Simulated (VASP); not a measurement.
Here is a VASP 6.6.1 calculation.

Contents of INCAR:

```
SYSTEM = CdIr
  ALGO = Normal
  EDIFF = 1E-7
  EDIFFG = -0.04
  ENCUT = 630
  GGA = PE
  GGA_COMPAT = .FALSE.
  IBRION = 2
  ISIF = 3
  ISMEAR = 0
  LASPH = .TRUE.
  LCHARG = .FALSE.
  LREAL = .FALSE.
  LWAVE = .FALSE.
  NELM = 120
  NELMIN = 4
  NSW = 90
  PREC = Accurate
  SIGMA = 0.1
```

Contents of KPOINTS:

```
k-points
0
G
  6 6 4
  0 0 0
```

Contents of POSCAR:

```
CdIr
1.0
    5.3452985478      0.0000000000      0.0000000000
   -2.6726492739      4.6291643332      0.0000000000
    0.0000000000      0.0000000000      4.3126840556
Cd Ir
3 3
Direct
    0.5000000000      0.0000000000      0.0000000000
    0.5000000000      0.5000000000      0.0000000000
    0.0000000000      0.5000000000      0.0000000000
    0.0000000000      0.0000000000      0.0000000000
    0.3333333333      0.6666666667      0.5000000000
    0.6666666667      0.3333333333      0.5000000000
```

Potentials or basis: VASP PAW PBE potentials, release 64 (Cd_sv_GW, Ir_sv_GW).

Launch:

```sh
$ cat potpaw_PBE.64/Cd_sv_GW/POTCAR potpaw_PBE.64/Ir_sv_GW/POTCAR > POTCAR
$ mpirun -np 1 vasp_std > vasp.out
```

(1) Estimate the relaxed cell.

(2) Predict the relaxed volume.

(3) Predict the space group after relaxing (to 0.1 Å).

## Answers

(1) a = 5.550 Å, b = 5.550 Å, c = 4.508 Å, α = 90.00°, β = 90.00°, γ = 120.00°.

(2) 20.04 Å³/atom.

(3) P6/mmm (No. 191).

Caveat: the k points lie up to 0.35 Å⁻¹ apart in the final cell, too coarse for converged energies and pressures of a metal.

Timing: the PBE cell relaxation behind this (6 atoms in its input) took 28 min on one MPI rank of Intel Xeon Platinum 8488C (Sapphire Rapids). The host was shared, so the time is rough.
